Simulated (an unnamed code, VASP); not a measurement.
**One calculation of MgO, two programs**

```xyz
8
Lattice="4.2142 0.0000 0.0000 0.0000 -4.2142 0.0000 0.0000 0.0000 -4.2142" Properties=species:S:1:pos:R:3 pbc="T T T"
Mg   -0.2652    0.2652    0.0000
Mg    2.1071   -2.1071    0.0000
Mg    2.1071    0.0000   -2.1071
Mg    0.0000   -2.1071   -2.1071
O     2.1071    0.0000    0.0000
O     0.0000   -2.1071    0.0000
O     0.0000    0.0000   -2.1071
O     2.1071   -2.1071   -2.1071
```

Alike in both runs: task single point; functional PBEsol; k mesh 6 × 6 × 6; occupations gaussian, width 0.05 eV; no spin polarisation.

```csv
,VASP,unnamed code
version,VASP 6.6.1,unnamed code
potentials or method,"VASP PAW PBE potentials, release 64 (Mg, O)","scalar-relativistic, plane waves, PAW"
plane-wave cutoff (eV),520,420
valence electrons in the cell,32,64
```

|  | VASP | unnamed code | unnamed code less VASP |
| --- | --- | --- | --- |
| gap on the k mesh at the Fermi level (eV) | 4.60 | 4.60 | -0.002 |
| least direct gap on the mesh (eV) | 4.60 | 4.60 | -0.002 |
| pressure (GPa) | 3.8 | 4.1 | +0.37 |
| traceless stress, the component that is largest in VASP (GPa) | -3.93 | -3.85 | +0.080 |
| rms of the force components (eV/Å) | 0.998 | 0.982 | -0.0164 |

VASP's potentials were made for PBE, not for PBEsol. Atom by atom the forces differ by 0.017 eV/Å (rms over components). The functional is the same, so the differences come from potentials, cutoffs and numerics. VASP's potentials hold 32 valence electrons a cell and the unnamed code's 64, so a difference there can come from the potentials and not from the codes.

Time and hardware:

- unnamed code: 13 s of wall time on 1 thread of an Arm Neoverse V1, started by `dft run input.yaml --threads 1 --pin off --max-ram 2560MiB --backend cpu --events-out ev --progress --plain --runs-dir out`.

Each time is that of a single run on a shared host, so it is rough. A run may also have computed things that aren't shown. The unnamed code was a development build. These times show the scale of the cost.
